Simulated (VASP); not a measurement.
# SiTe in VASP: notebook, part 2 of 2

VASP 6.6.1.

### 5 Single point, r2SCAN50

Contents of POSCAR:

```
SiTe
1.0
    3.7143358800      0.0000000000      0.0000000000
   -1.8571679400      3.2167092300      0.0000000000
    0.0000000000      0.0000000000      4.9763725600
Si Te
1 1
Direct
    0.0000000000      0.0000000000      0.5000000000
    0.0000000000      0.0000000000      0.0000000000
```

Contents of INCAR.step1:

```
SYSTEM = SiTe
PREC     = Accurate       ! precision mode
ENCUT    = 440            ! plane-wave cutoff, eV
EDIFF    = 1E-5           ! SCF threshold, eV
ISMEAR   = -1             ! smearing method
SIGMA    = 0.05           ! smearing width, eV
LREAL    = .FALSE.        ! projectors in reciprocal space
LASPH    = .TRUE.         ! aspherical terms in the spheres
NELM     = 120            ! most SCF steps
ALGO     = Normal         ! electronic algorithm
ISIF     = 2              ! what is computed and relaxed
LWAVE    = .TRUE.         ! write WAVECAR
LCHARG   = .FALSE.        ! write CHGCAR
GGA      = PE             ! functional
NBANDS   = 12             ! bands
GGA_COMPAT= .FALSE.
```

Contents of INCAR.step2:

```
SYSTEM = SiTe
PREC     = Accurate       ! precision mode
ENCUT    = 440            ! plane-wave cutoff, eV
EDIFF    = 1E-6           ! SCF threshold, eV
ISMEAR   = -1             ! smearing method
SIGMA    = 0.05           ! smearing width, eV
LREAL    = .FALSE.        ! projectors in reciprocal space
LASPH    = .TRUE.         ! aspherical terms in the spheres
NELM     = 120            ! most SCF steps
ALGO     = Normal         ! electronic algorithm
ISIF     = 2              ! what is computed and relaxed
LWAVE    = .FALSE.        ! write WAVECAR
LCHARG   = .FALSE.        ! write CHGCAR
METAGGA  = R2SCAN         ! meta-GGA
LHFCALC  = .TRUE.         ! exact exchange
AEXX     = 0.5            ! exact-exchange fraction
LMIXTAU  = .TRUE.       
PRECFOCK = Normal       
ISTART   = 1            
NBANDS   = 12             ! bands
GGA_COMPAT= .FALSE.
```

Contents of KPOINTS:

```
regular mesh
0
G
  4 4 3
  0 0 0
```

Potentials or basis: VASP PAW PBE potentials, release 64 (Si, Te).

On the command line:

```
$ cat potpaw_PBE.64/Si/POTCAR potpaw_PBE.64/Te/POTCAR > POTCAR
$ cp INCAR.step1 INCAR
$ mpirun -np 1 vasp_std > vasp.out
$ cp INCAR.step2 INCAR
$ mpirun -np 1 vasp_std > vasp.out
```

OUTCAR:

```text
SYSTEM = SiTe
   PREC = Accurate
   ENCUT = 440
   EDIFF = 1E-6
   ISMEAR = -1
   LREAL = .FALSE.
   LASPH = .TRUE.
   NELM = 120
   ISIF = 2
   METAGGA = R2SCAN
   LHFCALC = .TRUE.
   AEXX = 0.5
   PRECFOCK = Normal
   ISTART = 1

 ion  position               nearest neighbor table
   1  0.000  0.000  0.500-   2 2.49   2 2.49
   2  0.000  0.000  0.000-   1 2.49   1 2.49

  LATTYP: Found a hexagonal cell.
 ALAT       =     3.7143358800
 C/A-ratio  =     1.3397745171

  Lattice vectors:

 A1 = (   3.7143358800,   0.0000000000,   0.0000000000)
 A2 = (  -1.8571679400,   3.2167092300,   0.0000000000)
 A3 = (   0.0000000000,   0.0000000000,   4.9763725600)

Analysis of symmetry for initial positions (statically):
=====================================================================
 Subroutine PRICEL returns:
 Original cell was already a primitive cell.

 Routine SETGRP: Setting up the symmetry group for a
 hexagonal supercell.

 Subroutine GETGRP returns: Found 24 space group operations
 (whereof 24 operations were pure point group operations)
 out of a pool of 24 trial point group operations.
[... 164 lines left out ...]
      2      -3.9290      2.00000
      3      -3.5093      2.00000
      4       5.3066      0.00001
      5       5.3066      0.00001
      6      10.7717      0.00000
      7      11.6611      0.00000
      8      11.6611      0.00000
      9      14.2385      0.00000
     10      14.2385      0.00000
     11      16.2374      0.00000
     12      16.2378      0.00000
[... 91 lines left out ...]
 k-point     8 :       0.2500    0.2500    0.3333
  band No.  band energies     occupation
      1     -10.0755      2.00000
      2      -5.9463      2.00000
      3      -0.9234      2.00000
      4       0.9931      2.00000
      5       2.5176      2.00000
      6       5.5109      0.00000
      7       5.9504      0.00000
      8      12.3725      0.00000
      9      14.2683      0.00000
     10      14.7671      0.00000
     11      15.8558      0.00000
     12      16.4307      0.00000

------------------------ aborting loop because EDIFF is reached ----------------------------------------

  FORCE on cell =-STRESS in cart. coord.  units (eV):
  Direction    XX          YY          ZZ          XY          YZ          ZX
  --------------------------------------------------------------------------------------
  -------------------------------------------------------------------------------------
  Total       -1.0224601     -1.0224601      0.7627907      0.0000000      0.0000000      0.0000000
  in kB      -27.5518695    -27.5518695     20.5546521      0.0000000      0.0000000      0.0000000
  external PRESSURE =     -11.5163623 kB  Pullay stress =       0.0000000 kB

 VOLUME and BASIS-vectors are now :
 -----------------------------------------------------------------------------
  energy-cutoff  :      440.00
  volume of cell :       59.46
      direct lattice vectors                 reciprocal lattice vectors
     3.714335880  0.000000000  0.000000000     0.269227133  0.155438358  0.000000000
    -1.857167940  3.216709230  0.000000000     0.000000000  0.310876715  0.000000000
     0.000000000  0.000000000  4.976372560     0.000000000  0.000000000  0.200949585

 POSITION                                       TOTAL-FORCE (eV/Angst)
 -----------------------------------------------------------------------------------
      0.00000      0.00000      2.48819         0.000000      0.000000      0.000000
      0.00000      0.00000      0.00000        -0.000000      0.000000      0.000000
 -----------------------------------------------------------------------------------
    total drift:                                0.000000     -0.000000     -0.000000

  FREE ENERGIE OF THE ION-ELECTRON SYSTEM (eV)
  ---------------------------------------------------
  free  energy   TOTEN  =       -24.2378693782 eV

  energy  without entropy=      -24.2378689446  energy(sigma->0) =      -24.23786916
```

OUTCAR.step1:

```text
SYSTEM = SiTe
   PREC = Accurate
   ENCUT = 440
   EDIFF = 1E-5
   ISMEAR = -1
   LREAL = .FALSE.
[... 326 lines left out ...]
      0.00000      0.00000      2.48819        -0.000000      0.000000      0.000000
      0.00000      0.00000      0.00000         0.000000      0.000000      0.000000
 -----------------------------------------------------------------------------------
    total drift:                               -0.000000      0.000000     -0.000000

  FREE ENERGIE OF THE ION-ELECTRON SYSTEM (eV)
  ---------------------------------------------------
  free  energy   TOTEN  =        -6.1703903672 eV

  energy  without entropy=       -6.1338645888  energy(sigma->0) =       -6.15212748
```

Run time: 2.8 min. Hardware: 1 thread of AMD EPYC 7R13 (Zen 3), shared host; peak memory 0.15 GiB.

Results:

* Free energy: -24.2379 eV
* Pressure: -1.2 GPa
* Band gap on the k mesh: zero (bands 5 and 6 overlap by 1.96 eV)

Caveat: the k points lie up to 0.49 Å⁻¹ apart, too coarse for converged energies and pressures of a metal; the PAW data sets were made with another functional, which shifts forces and pressure a little; spin-orbit coupling is left out, which moves the levels of the heavy elements.

### 6 Summary

```tsv
level	cell	k mesh	cutoff (eV)	grid for exact exchange (PRECFOCK)	share of exact exchange	gap on the mesh (eV)	pressure (GPa)
PBE	as given, atomic positions A	8 × 8 × 6	520	-	-	none	1.0
HF	as given, atomic positions B	4 × 4 × 3	400	Normal	1	none	2.0
r2SCANh	as given, atomic positions B	4 × 4 × 3	440	Normal	0.1	none	1.1
r2SCAN50	as given, atomic positions B	4 × 4 × 3	440	Normal	0.5	none	-1.2
```

Alike in all rows: task single point; potentials or basis VASP PAW PBE potentials, release 64 (Si, Te); no spin polarisation; smearing fermi-dirac 0.05 eV.

Caveats: some runs use coarse meshes; spin-orbit coupling is left out, which moves the levels of the heavy elements; the PAW data sets were made with another functional, which shifts forces and pressure a little (at least some runs).

Absolute energies hang on the potentials; compare differences alone.
